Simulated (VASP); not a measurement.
# GaN (P6_3mc) in VASP: single point with PBE

Aim: the single point of GaN with PBE.

All numbers are computed with VASP 6.6.1; they aren't measurements. Logs are shortened: lines on timing, memory, paths and dates and some standing lists are left out, and cuts for length are marked.

**1. The cell of the first run**

Symmetry: P6_3mc, No. 186, hexagonal system. The conventional cell has a = 3.219 Å, b = 3.219 Å, c = 5.244 Å, α = 90.00°, β = 90.00°, γ = 120.00°. Within 2.6 Å of Ga (site symmetry 3m) lie 4 N at 1.97 to 1.98 Å. N (site symmetry 3m) has 4 Ga at 1.97 to 1.98 Å within 2.6 Å.

**2. Single point, PBE**

INCAR reads:

```
ALGO = Normal
EDIFF = 1E-6
ENCUT = 600
GGA = PE
GGA_COMPAT = F
ISIF = 2
ISMEAR = 0
LASPH = T
LCHARG = F
LREAL = F
LWAVE = F
NBANDS = 86
NELM = 120
PREC = Accurate
SIGMA = 0.01
```

KPOINTS reads:

```
k-points
0
Gamma
  2 2 3
```

POSCAR reads:

```
GaN
1.0
    6.4372426900      0.0000000000      0.0000000000
   -3.2186213450      5.5748157000      0.0000000000
    0.0000000000      0.0000000000      5.2435339933
Ga N
8 8
Direct
    0.3333333333      0.1666666667      0.4991368700
    0.1666666667      0.3333333333      0.9991368700
    0.3333333333      0.6666666667      0.4991368700
    0.1666666667      0.8333333333      0.9991368700
    0.8333333333      0.1666666667      0.4991368700
    0.6666666667      0.3333333333      0.9991368700
    0.8333333333      0.6666666667      0.4991368700
    0.6666666667      0.8333333333      0.9991368700
    0.3333333333      0.1666666667      0.8758631300
    0.1666666667      0.3333333333      0.3758631300
    0.3333333333      0.6666666667      0.8758631300
    0.1666666667      0.8333333333      0.3758631300
    0.8333333333      0.1666666667      0.8758631300
    0.6666666667      0.3333333333      0.3758631300
    0.8333333333      0.6666666667      0.8758631300
    0.6666666667      0.8333333333      0.3758631300
```

Potentials or basis: VASP PAW PBE potentials, release 64 (Ga_d, N).

On the command line:

```bash
$ cat potpaw_PBE.64/Ga_d/POTCAR potpaw_PBE.64/N/POTCAR > POTCAR
$ mpirun -np 1 vasp_std > vasp.out
```

OUTCAR:

```text
EDIFF = 1E-6
   ENCUT = 600
   GGA = PE
   ISIF = 2
   ISMEAR = 0
   LASPH = T
   LREAL = F
   NELM = 120
   PREC = Accurate

 ion  position               nearest neighbor table
   1  0.333  0.167  0.499-  10 1.97  14 1.97  12 1.97   9 1.98
   2  0.167  0.333  0.999-   9 1.97  13 1.97  11 1.97  10 1.98
   3  0.333  0.667  0.499-  12 1.97  16 1.97  10 1.97  11 1.98
   4  0.167  0.833  0.999-  11 1.97  15 1.97   9 1.97  12 1.98
   5  0.833  0.167  0.499-  14 1.97  10 1.97  16 1.97  13 1.98
   6  0.667  0.333  0.999-  13 1.97   9 1.97  15 1.97  14 1.98
[... 8 lines left out ...]
  15  0.833  0.667  0.876-   8 1.97   4 1.97   6 1.97   7 1.98
  16  0.667  0.833  0.376-   7 1.97   3 1.97   5 1.97   8 1.98
[... 7 lines left out ...]
 A1 = (   6.4372426900,   0.0000000000,   0.0000000000)
 A2 = (  -3.2186213450,   5.5748157000,   0.0000000000)
 A3 = (   0.0000000000,   0.0000000000,   5.2435339933)

Analysis of symmetry for initial positions (statically):
=====================================================================
 Subroutine PRICEL returns following result:

  LATTYP: Found a hexagonal cell.
 ALAT       =     3.2186213450
 C/A-ratio  =     1.6291242216

  Lattice vectors:

 A1 = (   3.2186213450,   0.0000000000,   0.0000000000)
 A2 = (  -1.6093106725,   2.7874078500,   0.0000000000)
 A3 = (   0.0000000000,   0.0000000000,   5.2435339933)

   4 primitive cells build up your supercell.

 Routine SETGRP: Setting up the symmetry group for a
 hexagonal supercell.

 Subroutine GETGRP returns: Found 12 space group operations
 (whereof  6 operations were pure point group operations)
 out of a pool of 24 trial point group operations.

The static configuration has the point symmetry C_3v.
 The point group associated with its full space group is C_6v.

Analysis of symmetry for dynamics (positions and initial velocities):
=====================================================================
 Subroutine PRICEL returns following result:

  LATTYP: Found a hexagonal cell.
 ALAT       =     3.2186213450
 C/A-ratio  =     1.6291242216

  Lattice vectors:

 A1 = (   3.2186213450,   0.0000000000,   0.0000000000)
 A2 = (  -1.6093106725,   2.7874078500,   0.0000000000)
 A3 = (   0.0000000000,   0.0000000000,   5.2435339933)

   4 primitive cells build up your supercell.

 Routine SETGRP: Setting up the symmetry group for a
[... 92 lines left out ...]
   EDIFFG = 0.1E-04   stopping-criterion for IOM
   NSW    =      0    number of steps for IOM
   IBRION =     -1    ionic relax: 0-MD 1-quasi-New 2-CG
   NFREE  =      0    steps in history (QN), initial steepest desc. (CG)
   ISIF   =      2    stress and relaxation
   ISYM   =      2    0-nonsym 1-usesym 2-fastsym
   POTIM  = 0.5000    time-step for ionic-motion
   TEBEG  =    0.0;   TEEND  =   0.0 temperature during run
   PSTRESS=    0.0 pullay stress
   NELECT =     144.0000    total number of electrons
   NUPDOWN=      -1.0000    fix difference up-down
   EMIN   =  10.00;   EMAX   =-10.00  energy-range for DOS
   EFERMI =   0.00;   METHOD = LEGACY
   ISMEAR =     0;   SIGMA  =   0.01  broadening in eV -4-tet -1-fermi 0-gaus
   EFERMI_NEDOS =   21; number of points for ismear=-14 and -15
   IALGO  =     38    algorithm
   IMIX   =      4    mixing-type and parameters
     AMIX     =   0.40;   BMIX     =  1.00
     AMIX_MAG =   1.60;   BMIX_MAG =  1.00
  volume/ion in A,a.u.               =      11.76        79.37
  Fermi-wavevector in a.u.,A,eV,Ry     =   1.497422  2.829717 30.507965  2.242272
  Thomas-Fermi vector in A             =   2.609312
   LORBIT       =      0    0 simple, 1 ext, 2 COOP (PROOUT), +10 PAW based schemes
   GGA     = PE    functional components
   LHFCALC =     F    Hartree Fock is set to
   AEXX    =    0.0000 exact exchange contribution
   IVDW    =     0    specifies the selected vdW correction
   LEPSILON=     F    determine dielectric tensor
   LRPA    =     F    only Hartree local field effects (RPA)
 non-spin polarized calculation
 Gauss-broadening in eV      SIGMA  =   0.01
  energy-cutoff  :      600.00
  volume of cell :      188.17
 maximum number of plane-waves:      6304
 NGX is ok and might be reduce to    54

 number of electron     143.9999971 magnetization

 Free energy of the ion-electron system (eV)
  ---------------------------------------------------
  ext. energy  EPLUGINS =         0.00000000
  ---------------------------------------------------
  free energy    TOTEN  =       -97.05661101 eV

  energy without entropy =      -97.05661101  energy(sigma->0) =      -97.05661101

 E-fermi :   5.0983     XC(G=0): -11.5077

 val. band max:        5.0341882950   @ k =   0.0000   0.0000   0.0000
 cond. band min:       6.7370206391   @ k =   0.0000   0.0000   0.0000
 fundamental gap:      1.7028323441
 Fermi energy:         5.0983240168

 k-point     1 :       0.0000    0.0000    0.0000
  band No.  band energies     occupation
      1     -10.7082      2.00000
      2      -9.8974      2.00000
      3      -9.8974      2.00000
      4      -9.8974      2.00000
      5      -9.8910      2.00000
      6      -9.7475      2.00000
[... 337 lines left out ...]
     83      12.7664      0.00000
     84      12.7725      0.00000
 [bands above 84 left out]

------------------------ aborting loop because EDIFF is reached ----------------------------------------

  FORCE on cell =-STRESS in cart. coord.  units (eV):
  Direction    XX          YY          ZZ          XY          YZ          ZX
  --------------------------------------------------------------------------------------
  -------------------------------------------------------------------------------------
  Total       -0.0053376     -0.0053376     -0.5617129      0.0000000      0.0000000      0.0000000
  in kB       -0.0454471     -0.0454471     -4.7826705      0.0000000      0.0000000      0.0000000
  external PRESSURE =      -1.6245216 kB  Pullay stress =       0.0000000 kB

 VOLUME and BASIS-vectors are now :
 -----------------------------------------------------------------------------
  energy-cutoff  :      600.00
  volume of cell :      188.17
      direct lattice vectors                 reciprocal lattice vectors
     6.437242690  0.000000000  0.000000000     0.155346015  0.089689064  0.000000000
    -3.218621345  5.574815700  0.000000000     0.000000000  0.179378127  0.000000000
     0.000000000  0.000000000  5.243533993     0.000000000  0.000000000  0.190711074

 POSITION                                       TOTAL-FORCE (eV/Angst)
 -----------------------------------------------------------------------------------
      1.60931      0.92914      2.61724        -0.000000      0.000000      0.002884
      0.00000      1.85827      5.23901         0.000000     -0.000000      0.002884
     -0.00000      3.71654      2.61724        -0.000000      0.000000      0.002884
     -1.60931      4.64568      5.23901        -0.000000      0.000000      0.002884
      4.82793      0.92914      2.61724        -0.000000      0.000000      0.002884
      3.21862      1.85827      5.23901        -0.000000     -0.000000      0.002884
[... 8 lines left out ...]
      3.21862      3.71654      4.59262         0.000000     -0.000000     -0.002884
      1.60931      4.64568      1.97085        -0.000000     -0.000000     -0.002884
 -----------------------------------------------------------------------------------
    total drift:                               -0.000001     -0.000002      0.000215

  FREE ENERGIE OF THE ION-ELECTRON SYSTEM (eV)
  ---------------------------------------------------
  free  energy   TOTEN  =       -97.0566110096 eV

  energy  without entropy=      -97.0566110096  energy(sigma->0) =      -97.05661101
```

stdout:

```text
POSCAR found type information on POSCAR GaN
 POSCAR found :  2 types and      16 ions
 scaLAPACK will be used
 LDA part: xc-table for (Slater+PW92), standard interpolation
 POSCAR, INCAR and KPOINTS ok, starting setup
 FFT: planning ... GRIDC
 FFT: planning ... GRID_SOFT
 FFT: planning ... GRID
 WAVECAR not read
 entering main loop
```

It took 3.1 min on 1 thread of Intel Xeon 8259CL, shared host; peak memory 0.36 GiB.

What came out:

* Free energy: -97.0566 eV
* Pressure: -0.2 GPa
* Band gap on the k mesh: 1.70 eV

Forces on the atoms (eV/Å):
```
Ga   0.000  0.000  0.003
Ga   0.000  0.000  0.003
Ga   0.000  0.000  0.003
Ga   0.000  0.000  0.003
Ga   0.000  0.000  0.003
Ga   0.000  0.000  0.003
Ga   0.000  0.000  0.003
Ga   0.000  0.000  0.003
N    0.000  0.000 -0.003
N    0.000  0.000 -0.003
N    0.000  0.000 -0.003
N    0.000  0.000 -0.003
N    0.000  0.000 -0.003
N    0.000  0.000 -0.003
N    0.000  0.000 -0.003
N    0.000  0.000 -0.003
```

Stress tensor (GPa, compression positive):
```
 0.00  0.00  0.00
 0.00  0.00  0.00
 0.00  0.00 -0.48
```

Caveat: the k points lie up to 0.56 Å⁻¹ apart.
